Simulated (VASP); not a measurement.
# La (Im-3m) in VASP: relaxation of cell and atoms with BLYP

Aim: the relaxation of cell and atoms of La with BLYP.

Program: VASP 6.6.1. These are calculated values, not measurements. Logs are shortened: lines on timing, memory, paths and dates and some standing lists are left out, and cuts for length are marked.

## Step 1: The cell of the first run

It takes space group Im-3m (No. 229, cubic). Conventional cell: a = 4.214 Å, b = 4.214 Å, c = 4.214 Å, α = 90.00°, β = 90.00°, γ = 90.00°. La (site symmetry m-3m) has 14 La at 3.65 to 4.21 Å within 4.8 Å.

This isn't the form of La at room conditions, which is double hcp.

## Step 2: Relaxation of cell and atoms, BLYP

Contents of INCAR:

```
AGGAC = 1.0
AGGAX = 1.0
ALDAC = 0.0
ALDAX = 1.0
ALGO = Normal
EDIFF = 1E-7
EDIFFG = -0.01
ENCUT = 500
GGA = B5
GGA_COMPAT = F
IBRION = 2
ISIF = 3
ISMEAR = -1
LASPH = T
LCHARG = F
LMAXMIX = 6
LREAL = F
LWAVE = F
NELM = 200
NELMIN = 4
NSW = 80
PREC = Accurate
SIGMA = 0.1
```

Contents of KPOINTS:

```
k-points
0
Gamma
  11 11 11
```

Contents of POSCAR:

```
La
1.0
   -2.1069968026      2.1069968026      2.1069968026
    2.1069968026     -2.1069968026      2.1069968026
    2.1069968026      2.1069968026     -2.1069968026
La
1
Direct
    0.0000000000      0.0000000000      0.0000000000
```

Potentials or basis: VASP PAW PBE potentials, release 64 (La).

Launch:

```console
cat potpaw_PBE.64/La/POTCAR > POTCAR
mpirun -np 1 vasp_std > vasp.out
```

OUTCAR:

```text
EDIFF = 1E-7
   EDIFFG = -0.01
   ENCUT = 500
   GGA = B5
   IBRION = 2
   ISIF = 3
   ISMEAR = -1
   LASPH = T
   LREAL = F
   NELM = 200
   NELMIN = 4
   NSW = 80
   PREC = Accurate

 ion  position               nearest neighbor table
   1  0.000  0.000  0.000-

  LATTYP: Found a body centered cubic cell.
 ALAT       =     4.2139936052

  Lattice vectors:

 A1 = (  -2.1069968026,   2.1069968026,   2.1069968026)
 A2 = (   2.1069968026,  -2.1069968026,   2.1069968026)
 A3 = (   2.1069968026,   2.1069968026,  -2.1069968026)

Analysis of symmetry for initial positions (statically):
=====================================================================
 Subroutine PRICEL returns:
 Original cell was already a primitive cell.

 Routine SETGRP: Setting up the symmetry group for a
 body centered cubic supercell.

 Subroutine GETGRP returns: Found 48 space group operations
 (whereof 48 operations were pure point group operations)
 out of a pool of 48 trial point group operations.

The static configuration has the point symmetry O_h .

Analysis of symmetry for dynamics (positions and initial velocities):
=====================================================================
 Subroutine PRICEL returns:
 Original cell was already a primitive cell.

 Routine SETGRP: Setting up the symmetry group for a
 body centered cubic supercell.

 Subroutine GETGRP returns: Found 48 space group operations
 (whereof 48 operations were pure point group operations)
 out of a pool of 48 trial point group operations.

The dynamic configuration has the point symmetry O_h .

 Subroutine INISYM returns: Found 48 space group operations
 (whereof 48 operations are pure point group operations),
 and found     1 'primitive' translations

----------------------------------------------------------------------------------------

                                     Primitive cell

  volume of cell :      37.4155

  direct lattice vectors                    reciprocal lattice vectors
    -2.106996803  2.106996803  2.106996803     0.000000000  0.237304584  0.237304584
     2.106996803 -2.106996803  2.106996803     0.237304584  0.000000000  0.237304584
     2.106996803  2.106996803 -2.106996803     0.237304584  0.237304584  0.000000000

  length of vectors
     3.649425513  3.649425513  3.649425513     0.335599361  0.335599361  0.335599361

  position of ions in fractional coordinates (direct lattice)
     0.000000000  0.000000000  0.000000000

[... 85 lines left out ...]
   PSTRESS=    0.0 pullay stress
   NELECT =      11.0000    total number of electrons
   NUPDOWN=      -1.0000    fix difference up-down
   EMIN   =  10.00;   EMAX   =-10.00  energy-range for DOS
   EFERMI =   0.00;   METHOD = LEGACY
   ISMEAR =    -1;   SIGMA  =   0.10  broadening in eV -4-tet -1-fermi 0-gaus
   EFERMI_NEDOS =   21; number of points for ismear=-14 and -15
   IALGO  =     38    algorithm
   IMIX   =      4    mixing-type and parameters
     AMIX     =   0.40;   BMIX     =  1.00
     AMIX_MAG =   1.60;   BMIX_MAG =  1.00
  volume/ion in A,a.u.               =      37.42       252.49
  Fermi-wavevector in a.u.,A,eV,Ry     =   1.088567  2.057093 16.122608  1.184978
  Thomas-Fermi vector in A             =   2.224751
   LORBIT       =      0    0 simple, 1 ext, 2 COOP (PROOUT), +10 PAW based schemes
   GGA     = B5    functional components
   LHFCALC =     F    Hartree Fock is set to
   AEXX    =    0.0000 exact exchange contribution
   IVDW    =     0    specifies the selected vdW correction
   LEPSILON=     F    determine dielectric tensor
   LRPA    =     F    only Hartree local field effects (RPA)
 conjugate gradient relaxation of ions
 non-spin polarized calculation
  energy-cutoff  :      500.00
  volume of cell :       37.42
 maximum number of plane-waves:       962
   NGX = 13   NGY = 13   NGZ = 13

--------------------------------------- Ionic step        1  -------------------------------------------

 number of electron      11.0000000 magnetization

 Free energy of the ion-electron system (eV)
  ---------------------------------------------------
  ext. energy  EPLUGINS =         0.00000000
  ---------------------------------------------------
  free energy    TOTEN  =        -3.85778173 eV

  energy without entropy =       -3.76634292  energy(sigma->0) =       -3.81206233

------------------------ aborting loop because EDIFF is reached ----------------------------------------

  FORCE on cell =-STRESS in cart. coord.  units (eV):
  Direction    XX          YY          ZZ          XY          YZ          ZX
  --------------------------------------------------------------------------------------
  -------------------------------------------------------------------------------------
  Total        0.5495444      0.5495444      0.5495444      0.0000000      0.0000000      0.0000000
  in kB       23.5321589     23.5321589     23.5321589      0.0000000      0.0000000      0.0000000
  external PRESSURE =      23.5321589 kB  Pullay stress =       0.0000000 kB
[... 57 lines left out ...]
--------------------------------------- Ionic step        3  -------------------------------------------

 number of electron      11.0000000 magnetization

 Free energy of the ion-electron system (eV)
  ---------------------------------------------------
  ext. energy  EPLUGINS =         0.00000000
  ---------------------------------------------------
  free energy    TOTEN  =        -3.88034368 eV

  energy without entropy =       -3.78497145  energy(sigma->0) =       -3.83265756

 E-fermi :   7.5653     XC(G=0):  -8.6554

 val. band max:        7.5642198185   @ k =  -0.2727   0.2727   0.1818
 cond. band min:       7.5721577115   @ k =   0.2727   0.2727   0.0000
 fundamental gap:      0.0079378930
 Fermi energy:         7.5652887620

 k-point     1 :       0.0000    0.0000    0.0000
  band No.  band energies     occupation
      1     -25.5035      2.00000
      2      -8.6472      2.00000
      3      -8.6472      2.00000
      4      -8.6472      2.00000
      5       4.4135      2.00000
      6       8.7560      0.00001
      7       8.7560      0.00001
      8       8.7560      0.00001
      9       8.8945      0.00000
[... 265 lines left out ...]
 k-point    24 :       0.3636    0.1818    0.0909
  band No.  band energies     occupation
      1     -25.3513      2.00000
      2      -9.5176      2.00000
      3      -9.1296      2.00000
      4      -8.8278      2.00000
      5       6.8573      1.99832
      6       7.5010      1.31095
      7       8.6542      0.00004
      8       8.9695      0.00000
      9       9.0123      0.00000

 [... further k-points ...]
[... 5 lines left out ...]
  --------------------------------------------------------------------------------------
  -------------------------------------------------------------------------------------
  Total       -0.0020780     -0.0020780     -0.0020780      0.0000000     -0.0000000      0.0000000
  in kB       -0.0818627     -0.0818627     -0.0818627      0.0000000     -0.0000000      0.0000000
  external PRESSURE =      -0.0818627 kB  Pullay stress =       0.0000000 kB
[... 16 lines left out ...]
  FREE ENERGIE OF THE ION-ELECTRON SYSTEM (eV)
  ---------------------------------------------------
  free  energy   TOTEN  =        -3.8803436818 eV

  energy  without entropy=       -3.7849714455  energy(sigma->0) =       -3.83265756

 reached required accuracy - stopping structural energy minimisation
```

CONTCAR:

```text
La
   1.00000000000000
    -2.1663963046300809    2.1663963046300809    2.1663963046300809
     2.1663963046300809   -2.1663963046300809    2.1663963046300809
     2.1663963046300809    2.1663963046300809   -2.1663963046300809
  La
     1
Direct
     0.0000000000000000    0.0000000000000000    0.0000000000000000

  0.00000000E+00  0.00000000E+00  0.00000000E+00
```

It took 8.9 min on 1 thread of Intel Xeon 8481C, shared host; peak memory 0.18 GiB.

What came out:

| Quantity | Value |
| --- | --- |
| Free energy | -3.8803 eV |
| Relaxed volume | 40.67 Å³/atom |
| Relaxed cell | a = 3.752 Å, b = 3.752 Å, c = 3.752 Å, α = 109.47°, β = 109.47°, γ = 109.47° |
| Space group after relaxing (to 0.1 Å) | Im-3m (No. 229) |
| Energy gained by relaxing | 22.6 meV/atom |
| Ionic steps | 3 |
| Pressure after relaxing | 0.0 GPa |
| Band gap on the k mesh | zero (an odd number of electrons rules out a gap without spin polarisation) |

Step by step:
| step | energy change (eV) | largest force (eV/Å) | pressure (GPa) | volume (Å³) |
| --- | --- | --- | --- | --- |
| 1 | 0.0000 | 0.0000 | 2.35 | 37.42 |
| 2 | -0.0225 | 0.0000 | 0.12 | 40.47 |
| 3 | -0.0226 | 0.0000 | -0.01 | 40.67 |

Final structure:
```
CELL_PARAMETERS angstrom
-2.16640 2.16640 2.16640
2.16640 -2.16640 2.16640
2.16640 2.16640 -2.16640
ATOMIC_POSITIONS crystal
La 0.00000 0.00000 0.00000
```

Caveat: the PAW data sets were made with another functional, which shifts forces and pressure a little; spin-orbit coupling is left out, which moves the levels of the heavy elements.
